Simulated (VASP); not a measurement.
# Li3O2 (Pn-3m) in VASP: further runs

The runs below take Li3O2 through single point, relaxation of cell and atoms, with PBE.

Everything below comes from runs of VASP 6.6.1. Logs are shortened: lines on timing, memory, paths and dates and some standing lists are left out, and cuts for length are marked.

## (1) The cell of the first run

The structure is cubic, space group Pn-3m (No. 224). Conventional cell: a = 4.906 Å, b = 4.906 Å, c = 4.906 Å, α = 90.00°, β = 90.00°, γ = 90.00°. Li (site symmetry -42m) has 4 O at 2.12 Å and 4 Li at 2.45 Å within 2.8 Å. O (site symmetry -3m) has 6 Li at 2.12 Å within 2.8 Å.

## (2) Single point, PBE, collinear spin, ferromagnetic start

Input file INCAR:

```
PREC = Accurate
ENCUT = 750
EDIFF = 1E-6
ISMEAR = 0
SIGMA = 0.1
LREAL = False
LASPH = True
NELM = 200
ALGO = Normal
ISIF = 2
LWAVE = False
LCHARG = False
ISPIN = 2
MAGMOM = 0 0 0 0 0 0 1 1 1 1
LORBIT = 11
GGA = PE
NBANDS = 36
GGA_COMPAT = False
```

Input file KPOINTS:

```
Automatic mesh
0
Gamma
  4 4 4
```

Input file POSCAR:

```
Li3O2
1.0
    4.9055531423      0.0000000000      0.0000000000
    0.0000000000      4.9055531423      0.0000000000
    0.0000000000      0.0000000000      4.9055531423
Li O
6 4
Direct
    0.0000000000      0.5000000000      0.5000000000
    0.0000000000      0.5000000000      0.0000000000
    0.5000000000      0.0000000000      0.5000000000
    0.0000000000      0.0000000000      0.5000000000
    0.5000000000      0.0000000000      0.0000000000
    0.5000000000      0.5000000000      0.0000000000
    0.2500000000      0.2500000000      0.2500000000
    0.2500000000      0.7500000000      0.7500000000
    0.7500000000      0.7500000000      0.2500000000
    0.7500000000      0.2500000000      0.7500000000
```

Potentials or basis: VASP PAW PBE potentials, release 64 (Li_sv, O).

Run with:

```sh
cat potpaw_PBE.64/Li_sv/POTCAR potpaw_PBE.64/O/POTCAR > POTCAR
mpirun -np 1 vasp_std > vasp.out
```

OUTCAR:

```text
PREC = Accurate
   ENCUT = 750
   EDIFF = 1E-6
   ISMEAR = 0
   LREAL = False
   LASPH = True
   NELM = 200
   ISIF = 2
   ISPIN = 2
   LORBIT = 11
   GGA = PE

 ion  position               nearest neighbor table
   1  0.000  0.500  0.500-   7 2.12   8 2.12   9 2.12  10 2.12   2 2.45   4 2.45   2 2.45   4 2.45

   2  0.000  0.500  0.000-   7 2.12   8 2.12   9 2.12  10 2.12   1 2.45   6 2.45   1 2.45   6 2.45

   3  0.500  0.000  0.500-   7 2.12   8 2.12   9 2.12  10 2.12   4 2.45   5 2.45   5 2.45   4 2.45
[... 7 lines left out ...]
   7  0.250  0.250  0.250-   1 2.12   2 2.12   3 2.12   4 2.12   5 2.12   6 2.12
   8  0.250  0.750  0.750-   1 2.12   2 2.12   3 2.12   4 2.12   5 2.12   6 2.12
   9  0.750  0.750  0.250-   1 2.12   2 2.12   3 2.12   4 2.12   5 2.12   6 2.12
  10  0.750  0.250  0.750-   1 2.12   2 2.12   3 2.12   4 2.12   5 2.12   6 2.12

  LATTYP: Found a simple cubic cell.
 ALAT       =     4.9055531423

  Lattice vectors:

 A1 = (   4.9055531423,   0.0000000000,   0.0000000000)
 A2 = (   0.0000000000,   4.9055531423,   0.0000000000)
 A3 = (   0.0000000000,   0.0000000000,   4.9055531423)

Analysis of symmetry for initial positions (statically):
=====================================================================
 Subroutine PRICEL returns:
 Original cell was already a primitive cell.

 Routine SETGRP: Setting up the symmetry group for a
 simple cubic supercell.

 Subroutine GETGRP returns: Found 48 space group operations
 (whereof 24 operations were pure point group operations)
 out of a pool of 48 trial point group operations.

The static configuration has the point symmetry T_d .
 The point group associated with its full space group is O_h .

Analysis of symmetry for dynamics (positions and initial velocities):
=====================================================================
 Subroutine PRICEL returns:
 Original cell was already a primitive cell.

 Routine SETGRP: Setting up the symmetry group for a
 simple cubic supercell.

 Subroutine GETGRP returns: Found 48 space group operations
 (whereof 24 operations were pure point group operations)
 out of a pool of 48 trial point group operations.

The dynamic configuration has the point symmetry T_d .
 The point group associated with its full space group is O_h .

Analysis of structural, dynamic, and magnetic symmetry:
=====================================================================
 Subroutine PRICEL returns:
 Original cell was already a primitive cell.

 Routine SETGRP: Setting up the symmetry group for a
 simple cubic supercell.

 Subroutine GETGRP returns: Found 48 space group operations
 (whereof 24 operations were pure point group operations)
 out of a pool of 48 trial point group operations.

The overall configuration has the point symmetry T_d .
 The point group associated with its full space group is O_h .

 Subroutine INISYM returns: Found 48 space group operations
 (whereof 24 operations are pure point group operations),
 and found     1 'primitive' translations

----------------------------------------------------------------------------------------

                                     Primitive cell

  volume of cell :     118.0494

  direct lattice vectors                    reciprocal lattice vectors
     4.905553142  0.000000000  0.000000000     0.203850610  0.000000000  0.000000000
     0.000000000  4.905553142  0.000000000     0.000000000  0.203850610  0.000000000
     0.000000000  0.000000000  4.905553142     0.000000000  0.000000000  0.203850610

  length of vectors
     4.905553142  4.905553142  4.905553142     0.203850610  0.203850610  0.203850610

  position of ions in fractional coordinates (direct lattice)
     0.000000000  0.500000000  0.500000000
     0.000000000  0.500000000  0.000000000
     0.500000000  0.000000000  0.500000000
     0.000000000  0.000000000  0.500000000
     0.500000000  0.000000000  0.000000000
     0.500000000  0.500000000  0.000000000
     0.250000000  0.250000000  0.250000000
[... 60 lines left out ...]
   ions per type =               6   4
   NGX,Y,Z   is equivalent  to a cutoff of  16.27, 16.27, 16.27 a.u.
   NGXF,Y,Z  is equivalent  to a cutoff of  32.53, 32.53, 32.53 a.u.
 SYSTEM =  unknown system
   PREC   = accura    normal or accurate (medium, high low for compatibility)
   ISTART =      0    job   : 0-new  1-cont  2-samecut
   ICHARG =      2    charge: 1-file 2-atom 10-const
   ISPIN  =      2    spin polarized calculation?
   LNONCOLLINEAR =      F non collinear calculations
   LSORBIT =      F    spin-orbit coupling
   LASPH  =      T    aspherical Exc in radial PAW
   ENCUT  =  750.0 eV  55.12 Ry    7.42 a.u.  10.95 10.95 10.95*2*pi/ulx,y,z
   NELM   =    200;   NELMIN=  2; NELMDL= -5     # of ELM steps
   EDIFF  = 0.1E-05   stopping-criterion for ELM
   LREAL  =      F    real-space projection
   EDIFFG = 0.1E-04   stopping-criterion for IOM
   NSW    =      0    number of steps for IOM
   IBRION =     -1    ionic relax: 0-MD 1-quasi-New 2-CG
   NFREE  =      0    steps in history (QN), initial steepest desc. (CG)
   ISIF   =      2    stress and relaxation
   ISYM   =      2    0-nonsym 1-usesym 2-fastsym
   POTIM  = 0.5000    time-step for ionic-motion
   TEBEG  =    0.0;   TEEND  =   0.0 temperature during run
   PSTRESS=    0.0 pullay stress
   NELECT =      42.0000    total number of electrons
   NUPDOWN=      -1.0000    fix difference up-down
   EMIN   =  10.00;   EMAX   =-10.00  energy-range for DOS
   EFERMI =   0.00;   METHOD = LEGACY
   ISMEAR =     0;   SIGMA  =   0.10  broadening in eV -4-tet -1-fermi 0-gaus
   EFERMI_NEDOS =   21; number of points for ismear=-14 and -15
   IALGO  =     38    algorithm
   IMIX   =      4    mixing-type and parameters
     AMIX     =   0.40;   BMIX     =  1.00
     AMIX_MAG =   1.60;   BMIX_MAG =  1.00
  volume/ion in A,a.u.               =      11.80        79.66
  Fermi-wavevector in a.u.,A,eV,Ry     =   1.160032  2.192142 18.309007  1.345674
  Thomas-Fermi vector in A             =   2.296619
   LORBIT       =     11    0 simple, 1 ext, 2 COOP (PROOUT), +10 PAW based schemes
   GGA     = PE    functional components
   LHFCALC =     F    Hartree Fock is set to
   AEXX    =    0.0000 exact exchange contribution
   IVDW    =     0    specifies the selected vdW correction
   LEPSILON=     F    determine dielectric tensor
   LRPA    =     F    only Hartree local field effects (RPA)
 spin polarized calculation
 Gauss-broadening in eV      SIGMA  =   0.10
  energy-cutoff  :      750.00
  volume of cell :      118.05
 maximum number of plane-waves:      5528
 NGX is ok and might be reduce to    48
   NGX = 21   NGY = 21   NGZ = 21

 number of electron      41.9999977 magnetization       1.9999957

 Free energy of the ion-electron system (eV)
  ---------------------------------------------------
  ext. energy  EPLUGINS =         0.00000000
  ---------------------------------------------------
  free energy    TOTEN  =       -45.51249899 eV

  energy without entropy =      -45.50315438  energy(sigma->0) =      -45.50782669

 E-fermi :  -0.4056     XC(G=0):  -8.3207

 val. band max:       -0.4602025264   @ k =   0.5000   0.5000   0.2500
 cond. band min:      -0.3766558422   @ k =   0.5000   0.0000   0.0000
 fundamental gap:      0.0835466842
 Fermi energy:        -0.4056083539

 spin component 1

 k-point     1 :       0.0000    0.0000    0.0000
  band No.  band energies     occupation
      1     -44.0914      1.00000
      2     -44.0549      1.00000
      3     -44.0549      1.00000
      4     -43.9955      1.00000
      5     -43.9955      1.00000
      6     -43.9704      1.00000
[... 349 lines left out ...]
     32      10.6568      0.00000
     33      10.6568      0.00000
 Fermi energy:        -0.4056083539

 spin component 2

 k-point     1 :       0.0000    0.0000    0.0000
  band No.  band energies     occupation
      1     -44.0997      1.00000
      2     -44.0633      1.00000
      3     -44.0633      1.00000
      4     -44.0037      1.00000
      5     -44.0037      1.00000
      6     -43.9785      1.00000
[... 349 lines left out ...]
     32      10.6051      0.00000
     33      10.6051      0.00000
 [bands above 33 left out]

------------------------ aborting loop because EDIFF is reached ----------------------------------------

  FORCE on cell =-STRESS in cart. coord.  units (eV):
  Direction    XX          YY          ZZ          XY          YZ          ZX
  --------------------------------------------------------------------------------------
  -------------------------------------------------------------------------------------
  Total       -6.9949997     -6.9949997     -6.9949997      0.0000000      0.0000000     -0.0000000
  in kB      -94.9367431    -94.9367431    -94.9367431      0.0000000      0.0000000     -0.0000000
  external PRESSURE =     -94.9367431 kB  Pullay stress =       0.0000000 kB

 VOLUME and BASIS-vectors are now :
 -----------------------------------------------------------------------------
  energy-cutoff  :      750.00
  volume of cell :      118.05
      direct lattice vectors                 reciprocal lattice vectors
     4.905553142  0.000000000  0.000000000     0.203850610  0.000000000  0.000000000
     0.000000000  4.905553142  0.000000000     0.000000000  0.203850610  0.000000000
     0.000000000  0.000000000  4.905553142     0.000000000  0.000000000  0.203850610

 POSITION                                       TOTAL-FORCE (eV/Angst)
 -----------------------------------------------------------------------------------
      0.00000      2.45278      2.45278         0.000000     -0.000000      0.000000
      0.00000      2.45278      0.00000         0.000000      0.000000     -0.000000
      2.45278      0.00000      2.45278         0.000000     -0.000000      0.000000
      0.00000      0.00000      2.45278         0.000000      0.000000      0.000000
      2.45278      0.00000      0.00000         0.000000      0.000000      0.000000
      2.45278      2.45278      0.00000        -0.000000     -0.000000      0.000000
      1.22639      1.22639      1.22639        -0.000000     -0.000000     -0.000000
      1.22639      3.67916      3.67916        -0.000000     -0.000000     -0.000000
      3.67916      3.67916      1.22639        -0.000000      0.000000     -0.000000
      3.67916      1.22639      3.67916         0.000000     -0.000000     -0.000000
 -----------------------------------------------------------------------------------
    total drift:                                0.000000      0.000000      0.000000

  FREE ENERGIE OF THE ION-ELECTRON SYSTEM (eV)
  ---------------------------------------------------
  free  energy   TOTEN  =       -45.5124989916 eV

  energy  without entropy=      -45.5031543838  energy(sigma->0) =      -45.50782669

 total charge

# of ion       s       p       d       tot
------------------------------------------
    1        2.020   0.053   0.000   2.073
    2        2.020   0.053   0.000   2.073
    3        2.020   0.053   0.000   2.073
    4        2.020   0.053   0.000   2.073
    5        2.020   0.053   0.000   2.073
    6        2.020   0.053   0.000   2.073
    7        1.555   3.321   0.000   4.876
    8        1.555   3.321   0.000   4.876
    9        1.555   3.321   0.000   4.876
   10        1.555   3.321   0.000   4.876
--------------------------------------------------
tot         18.336  13.603   0.000  31.939

 magnetization (x)

# of ion       s       p       d       tot
------------------------------------------
    1       -0.001  -0.002   0.000  -0.003
    2       -0.001  -0.002   0.000  -0.003
    3       -0.001  -0.002   0.000  -0.003
    4       -0.001  -0.002   0.000  -0.003
    5       -0.001  -0.002   0.000  -0.003
    6       -0.001  -0.002   0.000  -0.003
    7        0.006   0.405   0.000   0.411
    8        0.006   0.405   0.000   0.411
    9        0.006   0.405   0.000   0.411
   10        0.006   0.405   0.000   0.411
--------------------------------------------------
tot          0.017   1.607   0.000   1.624
```

It took 3.2 min on 1 thread of Oxide Virtual Turin-like, shared host; peak memory 0.4 GiB.

Results:

| Property | Result |
| --- | --- |
| Free energy | -45.5125 eV |
| Pressure | -9.5 GPa |
| Band gap on the k mesh | zero (filled and empty bands overlap) |
| Net moment | 2.00 μB per cell |
| Site moments | Li -0.00; O +0.41 μB |
| Valence electrons inside the program's atomic spheres | Li 2.07; O 4.88 |

Levels at points of the mesh, in eV from the Fermi level:
Spin up:
```tsv
k point	band 19	band 20	band 21	band 22	band 23	band 24	band 25	band 26
(0.00, 0.00, 0.00)	-1.61	-0.85	-0.85	-0.85	4.20	5.52	5.52	5.52
(0.50, 0.00, 0.00)	-1.35	-1.35	-1.22	-1.22	5.51	5.51	7.08	7.08
(0.50, 0.50, 0.00)	-1.19	-1.19	-1.08	-1.08	6.75	6.75	7.32	7.32
(0.50, 0.50, 0.50)	-1.10	-1.10	-1.04	-1.04	7.77	7.80	8.37	8.37
```
Spin down:
| k point | band 17 | band 18 | band 19 | band 20 | band 21 | band 22 | band 23 | band 24 |
| --- | --- | --- | --- | --- | --- | --- | --- | --- |
| (0.00, 0.00, 0.00) | -0.82 | -0.82 | -0.82 | 0.22 | 0.22 | 0.22 | 4.29 | 5.50 |
| (0.50, 0.00, 0.00) | -0.89 | -0.89 | -0.64 | -0.64 | 0.03 | 0.03 | 5.68 | 5.68 |
| (0.50, 0.50, 0.00) | -0.82 | -0.82 | -0.74 | -0.74 | 0.26 | 0.26 | 7.09 | 7.09 |
| (0.50, 0.50, 0.50) | -0.76 | -0.69 | -0.69 | 0.30 | 0.30 | 0.30 | 7.92 | 8.44 |

Caveat: the cell stands under tension.

## (3) Relaxation of cell and atoms, PBE, collinear spin, ferromagnetic start

Input file INCAR:

```
SYSTEM = Li3O2
ALGO = Normal
EDIFF = 1E-7
EDIFFG = -0.04
ENCUT = 750
GGA = PE
GGA_COMPAT = .FALSE.
IBRION = 2
ISIF = 3
ISMEAR = 0
ISPIN = 2
LASPH = .TRUE.
LCHARG = .FALSE.
LORBIT = 11
LREAL = .FALSE.
LWAVE = .FALSE.
MAGMOM = 0 0 0 0 0 0 0.5 0.5 0.5 0.5
NELM = 200
NELMIN = 4
NSW = 90
PREC = Accurate
SIGMA = 0.1
```

Input file KPOINTS:

```
k-points
0
G
  4 4 4
  0 0 0
```

POSCAR is that of step 2.

Potentials or basis: VASP PAW PBE potentials, release 64 (Li_sv, O).

Run with:

```sh
cat potpaw_PBE.64/Li_sv/POTCAR potpaw_PBE.64/O/POTCAR > POTCAR
mpirun -np 1 vasp_std > vasp.out
```

OUTCAR:

```text
SYSTEM = Li3O2
   EDIFF = 1E-7
   EDIFFG = -0.04
   ENCUT = 750
   GGA = PE
   IBRION = 2
   ISIF = 3
   ISMEAR = 0
   ISPIN = 2
   LASPH = .TRUE.
   LORBIT = 11
   LREAL = .FALSE.
   NELM = 200
   NELMIN = 4
   NSW = 90
   PREC = Accurate

 ion  position               nearest neighbor table
   1  0.000  0.500  0.500-   7 2.12   8 2.12   9 2.12  10 2.12   2 2.45   4 2.45   2 2.45   4 2.45

   2  0.000  0.500  0.000-   7 2.12   8 2.12   9 2.12  10 2.12   1 2.45   6 2.45   1 2.45   6 2.45

   3  0.500  0.000  0.500-   7 2.12   8 2.12   9 2.12  10 2.12   4 2.45   5 2.45   5 2.45   4 2.45
[... 7 lines left out ...]
   7  0.250  0.250  0.250-   1 2.12   2 2.12   3 2.12   4 2.12   5 2.12   6 2.12
   8  0.250  0.750  0.750-   1 2.12   2 2.12   3 2.12   4 2.12   5 2.12   6 2.12
   9  0.750  0.750  0.250-   1 2.12   2 2.12   3 2.12   4 2.12   5 2.12   6 2.12
[... 986 lines left out ...]
 spin component 1

 k-point     1 :       0.0000    0.0000    0.0000
  band No.  band energies     occupation
      1     -42.5611      1.00000
      2     -42.4801      1.00000
      3     -42.4801      1.00000
      4     -42.3585      1.00000
      5     -42.3585      1.00000
      6     -42.3105      1.00000
[... 649 lines left out ...]
  FREE ENERGIE OF THE ION-ELECTRON SYSTEM (eV)
  ---------------------------------------------------
  free  energy   TOTEN  =       -46.3378295662 eV

  energy  without entropy=      -46.3321177653  energy(sigma->0) =      -46.33497367

 reached required accuracy - stopping structural energy minimisation

 total charge

# of ion       s       p       d       tot
------------------------------------------
    1        2.034   0.078   0.000   2.112
    2        2.034   0.078   0.000   2.112
    3        2.034   0.078   0.000   2.112
    4        2.034   0.078   0.000   2.112
    5        2.034   0.078   0.000   2.112
    6        2.034   0.078   0.000   2.112
    7        1.555   3.383   0.000   4.938
    8        1.555   3.383   0.000   4.938
    9        1.555   3.383   0.000   4.938
   10        1.555   3.383   0.000   4.938
--------------------------------------------------
tot         18.425  14.000   0.000  32.425

 magnetization (x)

# of ion       s       p       d       tot
------------------------------------------
    1       -0.001  -0.002   0.000  -0.003
    2       -0.001  -0.002   0.000  -0.003
    3       -0.001  -0.002   0.000  -0.003
    4       -0.001  -0.002   0.000  -0.003
    5       -0.001  -0.002   0.000  -0.003
    6       -0.001  -0.002   0.000  -0.003
    7        0.006   0.407   0.000   0.412
    8        0.006   0.407   0.000   0.412
    9        0.006   0.407   0.000   0.412
   10        0.006   0.407   0.000   0.412
--------------------------------------------------
tot          0.016   1.613   0.000   1.629
```

Run time: 10 min. Hardware: 1 thread of Oxide Virtual Turin-like, shared host; peak memory 0.39 GiB.

What came out:

```
Free energy                                           : -46.3378 eV
Relaxed volume                                        : 9.44 Å³/atom
Relaxed cell                                          : a = 4.554 Å, b = 4.554 Å, c = 4.554 Å, α = 90.00°, β = 90.00°, γ = 90.00°
Space group after relaxing (to 0.1 Å)                 : Pn-3m (No. 224)
Energy gained by relaxing                             : 82.5 meV/atom
Ionic steps                                           : 4
Pressure after relaxing                               : 0.2 GPa
Band gap on the k mesh                                : zero (filled and empty bands overlap)
Net moment                                            : 2.00 μB per cell
Site moments                                          : Li -0.00; O +0.41 μB
Valence electrons inside the program's atomic spheres : Li 2.11; O 4.94
```

The path:
| step | energy change (eV) | largest force (eV/Å) | pressure (GPa) | volume (Å³) |
| --- | --- | --- | --- | --- |
| 1 | 0.0000 | 0.0000 | -9.49 | 118.05 |
| 2 | -0.5766 | 0.0000 | -6.17 | 106.50 |
| 3 | -0.8168 | 0.0000 | -1.36 | 96.78 |
| 4 | -0.8253 | 0.0000 | 0.20 | 94.45 |

Final structure:
```yaml
crystal:
  lattice:
    - [4.55403, 0.00000, 0.00000]
    - [0.00000, 4.55403, 0.00000]
    - [0.00000, 0.00000, 4.55403]
  atoms:
    - { symbol: Li, position: [0.00000, 0.50000, 0.50000] }
    - { symbol: Li, position: [0.00000, 0.50000, 0.00000] }
    - { symbol: Li, position: [0.50000, 0.00000, 0.50000] }
    - { symbol: Li, position: [0.00000, 0.00000, 0.50000] }
    - { symbol: Li, position: [0.50000, 0.00000, 0.00000] }
    - { symbol: Li, position: [0.50000, 0.50000, 0.00000] }
    - { symbol: O, position: [0.25000, 0.25000, 0.25000] }
    - { symbol: O, position: [0.25000, 0.75000, 0.75000] }
    - { symbol: O, position: [0.75000, 0.75000, 0.25000] }
    - { symbol: O, position: [0.75000, 0.25000, 0.75000] }
```

Caveat: the volume moved by over 15 % at a fixed basis, so the end points are rough.

The gap in the log of VASP goes by the Fermi energy; the results here count the filled bands.